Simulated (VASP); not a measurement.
Wanted: the native input for a VASP 6.6.1 run.

```yaml
Task: single point
Functional: RPBE
Potentials_or_basis: VASP PAW PBE potentials, release 64 (Y_sv, N_h)
Cutoff: 1330 eV
k_mesh: 6 × 6 × 6
Occupations: gaussian, width 0.1 eV
Spin: no spin polarisation
Hubbard_terms: Y d U = 7.2 eV
Dipole_correction: no
Further_INCAR_settings: ALGO = Normal; EDIFF = 1e-06; NBANDS = 15
```

The structure of YN lies in POSCAR:

```
YN
1.0
    0.0000000000      2.6479930000      2.6479930000
    2.6479930000      0.0000000000      2.6479930000
    2.6479930000      2.6479930000      0.0000000000
Y N
1 1
Direct
    0.0000000000      0.0000000000      0.0000000000
    0.7500000000      0.7500000000      0.7500000000
```

One way to write it, as run:

INCAR

```
SYSTEM = YN
  PREC = Accurate
  ENCUT = 1330
  EDIFF = 1E-6
  ISMEAR = 0
  SIGMA = 0.1
  LREAL = .False.
  LASPH = .True.
  NELM = 200
  ALGO = Normal
  ISIF = 2
  LWAVE = .False.
  LCHARG = .False.
  LMAXMIX = 4
  LDAU = .True.
  LDAUTYPE = 2
  LDAUL = 2 -1
  LDAUU = 7.2 0
  LDAUJ = 0 0
  LDAUPRINT = 1
  GGA = RP
  NBANDS = 15
  GGA_COMPAT = .False.
```

KPOINTS

```
regular mesh
0
Gamma
  6 6 6
  0 0 0
```

Potentials or basis: VASP PAW PBE potentials, release 64 (Y_sv, N_h).

Command:

```console
$ cat potpaw_PBE.64/Y_sv/POTCAR potpaw_PBE.64/N_h/POTCAR > POTCAR
$ mpirun -np 1 vasp_std > vasp.out
```

Results of the run:

The pressure is 20.0 GPa and the band gap on the k mesh is 1.52 eV (least direct gap 2.48 eV).

Caveat: the cell stands under pressure; the PAW data sets were made with another functional, which shifts forces and pressure a little.

It took 58 s on 1 thread of Intel(R) Xeon(R) Platinum 8259CL CPU @ 2.50GHz (Skylake/Cascade Lake), with other jobs on the host, peak memory 0.39 GiB.
